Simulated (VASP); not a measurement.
Ga:

```
Ga
1.0
    -1.68798    1.68798    1.68798
     1.68798   -1.68798    1.68798
     1.68798    1.68798   -1.68798
Ga
1
Cartesian
  0.0000 0.0000 0.0000
```

Base run:

```yaml
Program: VASP 6.6.1
Functional: PBE
Potentials_or_basis: VASP PAW PBE potentials, release 64 (Ga_d)
Cutoff: 520 eV
k_mesh: 17 × 17 × 17
Occupations: fermi-dirac, width 0.03 eV
Spin: no spin polarisation
```

Its results: pressure 0.1 GPa.

Question: The run is repeated on the same cell with these changes: k mesh from 17 × 17 × 17 to 5 × 5 × 5. What comes out?

Answer: Pressure -1.5 GPa.

Caveats: some runs use coarse meshes.

Run times: of two timed runs behind this (PBE single point), the shorter took 2.6 s of wall time and the longer 19 s, on one MPI rank of AMD EPYC 9R45 (Zen 5). The hosts were shared, so the times are rough.
